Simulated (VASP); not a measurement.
Crystal: Rh.

```
CELL_PARAMETERS angstrom
0.00000 1.98877 1.98877
1.98877 0.00000 1.98877
1.98877 1.98877 0.00000
ATOMIC_POSITIONS crystal
Rh 0.00000 0.00000 0.00000
```

Base run:

| Quantity | Value |
| --- | --- |
| Program | VASP 6.6.1 |
| Functional | PBE |
| Potentials or basis | VASP PAW PBE potentials, release 64 (Rh_pv) |
| Cutoff | 520 eV |
| k mesh | 22 × 22 × 22 |
| Occupations | gaussian, width 0.15 eV |
| Spin | collinear spin, ferromagnetic start |
| Starting moments | [0.25] μB |
| Fixed moment | 0.25 μB |

Its results: pressure -21.2 GPa; site moments Rh +0.25 μB.

**Question.** The run is repeated on the same cell with these changes: fixed moment from 0.25 μB to 1 μB; moments at the start from [0.25] to [1.0]. What comes out?

**Answer.** Pressure -16.3 GPa; site moments Rh +1.00 μB.

Caveats: the cell stands under tension; the total moment is fixed, so each spin has its own Fermi level and the state may be an excited one.

Timing: of two timed runs behind this (PBE single point), the shorter needed 2.8 min of wall time and the longer 3 min, on one MPI rank of virtual AMD Turin. Launch command: `mpirun -np 1 vasp_std > vasp.out`. The hosts were shared with other jobs, which can slow a run.
